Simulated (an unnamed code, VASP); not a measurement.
Two plane-wave programs on BiAs

The input INCAR:

```
ALGO     = Normal         # electronic algorithm
EDIFF    = 1E-6           # SCF threshold, eV
EDIFFG   = -0.005         # ionic threshold
ENCUT    = 600            # plane-wave cutoff, eV
GGA      = PE             # functional
IBRION   = 2              # ionic algorithm
ISIF     = 3              # what is computed and relaxed
ISMEAR   = -1             # smearing method
LASPH    = T              # aspherical terms in the spheres
LCHARG   = F              # write CHGCAR
LREAL    = F              # projectors in reciprocal space
LWAVE    = F              # write WAVECAR
NELM     = 100            # most SCF steps
NSW      = 100            # ionic steps
PREC     = Accurate       # precision mode
SIGMA    = 0.08           # smearing width, eV
```

The input KPOINTS:

```
k-points
0
Gamma
  10 10 6
```

File POSCAR:

```
BiAs
1.0
    4.5558582445      0.0000000000      0.0000000000
   -2.2779291223      3.9454889758      0.0000000000
    0.0000000000      0.0000000000      7.4260489385
As Bi
2 2
Direct
    0.3333333333      0.6666666667      0.0000000000
    0.6666666667      0.3333333333      0.5000000000
    0.3333333333      0.6666666667      0.3760000000
    0.6666666667      0.3333333333      0.8760000000
```

Input for the unnamed code:

```yaml
crystal:
  lattice:
    - [4.5558582445, 0.0, 0.0]
    - [-2.2779291223, 3.9454889758, 0.0]
    - [0.0, 0.0, 7.4260489385]
  atoms:
    - { symbol: As, position: [0.3333333333, 0.6666666667, 0.0] }
    - { symbol: As, position: [0.6666666667, 0.3333333333, 0.5] }
    - { symbol: Bi, position: [0.3333333333, 0.6666666667, 0.376] }
    - { symbol: Bi, position: [0.6666666667, 0.3333333333, 0.876] }
kpoints:
  mp_grid: { grid: [10, 10, 6] }
scf:
  occupations: { method: fermi_dirac, width: 0.08 }
hamiltonian:
  xc: pbe
  pseudopotentials: { kind: paw }
output:
  forces: true
  stress: true
  write_density: true
  write_potential: true
  elf: true
  volumetric_format: npy
relax:
  f_tol: 0.005
  max_steps: 80
  cell: {}
```

Alike in both runs: task relaxation of cell and atoms; functional PBE; k mesh 10 × 10 × 6; occupations fermi-dirac, width 0.08 eV; no spin polarisation.

|  | VASP | unnamed code |
| --- | --- | --- |
| version | VASP 6.6.1 | unnamed code |
| potentials or method | VASP PAW PBE potentials, release 64 (As, Bi_d) | PAW with the unnamed code's default frozen-core files, scalar-relativistic |
| plane-wave cutoff (eV) | 600 | 420 |
| valence electrons in the cell | 40 | 60 |

|  | VASP | unnamed code | unnamed code less VASP |
| --- | --- | --- | --- |
| relaxed volume (Å³/atom) | 35.66 | 35.64 | -0.017 |
| relaxed length of the cell vector where the two differ most in proportion (Å) | 6.498 | 6.496 | -0.0024 |

VASP's potentials hold 40 valence electrons a cell and the unnamed code's 60, so a difference there can come from the potentials and not from the codes.

Spin-orbit coupling is off throughout.

How long it took:

- unnamed code: 5.4 min of wall time on 1 thread (processor not recorded), started by `dft run input.yaml --threads 1 --pin off --max-ram 3072MiB --backend cpu --events-out ev --progress --plain --runs-dir out`.

Each time is that of a single run on a host shared with other jobs, which can slow it. The unnamed code's time covers its whole relaxation, of 12 steps. The unnamed code was a development build. These times show the scale of the cost.
